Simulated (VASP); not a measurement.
ErSc2Sb3:

```
Er Sc Sb
1.0
     4.88268    0.00000    0.00000
    -2.44134    4.22853    0.00000
     0.00000    0.00000    9.00292
Er Sc Sb
1 2 3
Direct
  0.00000 0.00000 0.00000
  0.00000 0.00000 0.27722
  0.00000 0.00000 0.72278
  0.00000 0.00000 0.50000
  0.33333 0.66667 0.50000
  0.66667 0.33333 0.50000
```

The cell was generated, and may not be a known phase.

| Property | Result |
| --- | --- |
| Program | VASP 6.6.1 |
| Task | relaxation of cell and atoms |
| Functional | PBE |
| Potentials or basis | VASP PAW PBE potentials, release 64 (Er_3, Sc_sv, Sb), 4f in core |
| Cutoff | 500 eV |
| k mesh | 4 × 4 × 2 |
| Occupations | gaussian, width 0.2 eV |
| Spin | no spin polarisation |

At the start: pressure 35.0 GPa; volume 30.98 Å³/atom.

Task: How do energy, volume and symmetry change on relaxing?

Result: Over 19 steps the energy falls by 1834.0 meV/atom and the volume is 47.64 Å³/atom (+53.8 %); space group P6/mmm (No. 191, to 0.1 Å) before and after.

Step by step:
| step | energy change (eV) | largest force (eV/Å) | pressure (GPa) | volume (Å³) |
| --- | --- | --- | --- | --- |
| 1 | 0.0000 | 17.4336 | 35.00 | 185.88 |
| 2 | -6.9126 | 0.3744 | -2.38 | 414.05 |
| 3 | -7.2369 | 0.5351 | -2.22 | 395.14 |
| 4 | -7.5143 | 0.6862 | -2.10 | 379.12 |
| 5 | -9.4972 | 2.2365 | 0.59 | 273.58 |
| 6 | -9.5892 | 1.8445 | 6.27 | 227.59 |
| 7 | -9.6963 | 2.4257 | 2.26 | 254.24 |
| 8 | -9.7461 | 2.3709 | 3.48 | 244.03 |
| 9 | -9.7431 | 2.3922 | 3.23 | 245.94 |
| 10 | -10.3865 | 1.7793 | -0.04 | 275.14 |
| 11 | -10.4926 | 1.4434 | -1.59 | 299.77 |
| 12 | -10.8266 | 0.9359 | -0.94 | 292.88 |
| 13 | -10.9165 | 0.0841 | 0.05 | 286.90 |
| 14 | -10.9200 | 0.2813 | -0.17 | 287.99 |
| 15 | -10.9838 | 0.1790 | -0.01 | 284.58 |
| 16 | -10.9996 | 0.0957 | 0.20 | 281.75 |
| 17 | -11.0029 | 0.0939 | 0.00 | 284.63 |
| 18 | -11.0031 | 0.0934 | -0.08 | 285.68 |
| 19 | -11.0041 | 0.0042 | -0.01 | 285.86 |

Final structure:
```
Er Sc Sb
1.0
     5.39567    0.00000    0.00000
    -2.69784    4.67279    0.00000
     0.00000    0.00000   11.33782
Er Sc Sb
1 2 3
Direct
  0.00000 0.00000 0.00000
  0.00000 0.00000 0.26297
  0.00000 0.00000 0.73703
  0.00000 0.00000 0.50000
  0.33333 0.66667 0.50000
  0.66667 0.33333 0.50000
```

Caveat: the k points lie up to 0.34 Å⁻¹ apart in the final cell; the volume moved by over 15 % at a fixed basis, so the end points are rough.

Cost: the PBE cell relaxation behind this (6 atoms in its input) needed 32 min of wall time on one MPI rank of Intel Xeon Platinum 8259CL (Skylake/Cascade Lake). The command was `mpirun -np 1 vasp_std > vasp.out`. The host was shared with other jobs, which can slow a run.
